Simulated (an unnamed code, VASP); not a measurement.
# Al3BN2: VASP beside the unnamed code

```
Al B N
1.0
     2.59917   -4.56186   -0.05123
     2.59917    4.56186   -0.05123
    -0.62648    0.00000    5.26377
Al B N
6 2 4
Direct
  0.40060 0.40060 0.72824
  0.59940 0.59940 0.27176
  0.61279 0.01263 0.75109
  0.38721 0.98737 0.24891
  0.01263 0.61279 0.75109
  0.98737 0.38721 0.24891
  0.97261 0.97261 0.65008
  0.02739 0.02739 0.34992
  0.66666 0.33334 0.50000
  0.65792 0.34208 0.00000
  0.34208 0.65792 0.00000
  0.33334 0.66666 0.50000
```

Change from the starting cell: the structure that the rattled cell fell into.

Alike in both runs: functional PBE; k mesh 4 × 4 × 4; occupations gaussian, width 0.1 eV; no spin polarisation.

The unnamed code relaxed the structure, and its values are those at the end. VASP's run is a single point on that final structure, the one shown.

|  | VASP | unnamed code |
| --- | --- | --- |
| version | VASP 6.6.1 | unnamed code |
| potentials or method | VASP PAW PBE potentials, release 64 (Al, B, N) | scalar-relativistic, plane waves, PAW |
| plane-wave cutoff (eV) | 520 | 420 |
| valence electrons in the cell | 44 | 44 |

```tsv
	VASP	unnamed code	unnamed code less VASP
gap on the k mesh at the Fermi level (eV)	none	none	-
pressure (GPa)	-0.1	0.1	+0.17
rms of the force components (eV/Å)	0.010	0.009	-0.0010
```

A gap of «none» marks a metal or a gap that the smearing closes.

How long it took:

- unnamed code: 59 s of wall time on 1 thread of an Intel Xeon at 2.7 GHz, started by `dft run input.yaml --threads 1 --pin off --max-ram 2560MiB --backend cpu --events-out ev --progress --plain --runs-dir out`.

Each run was timed once on a host shared with other jobs, which can slow it. The unnamed code's time covers its whole relaxation, of 7 steps. The unnamed code was a development build.
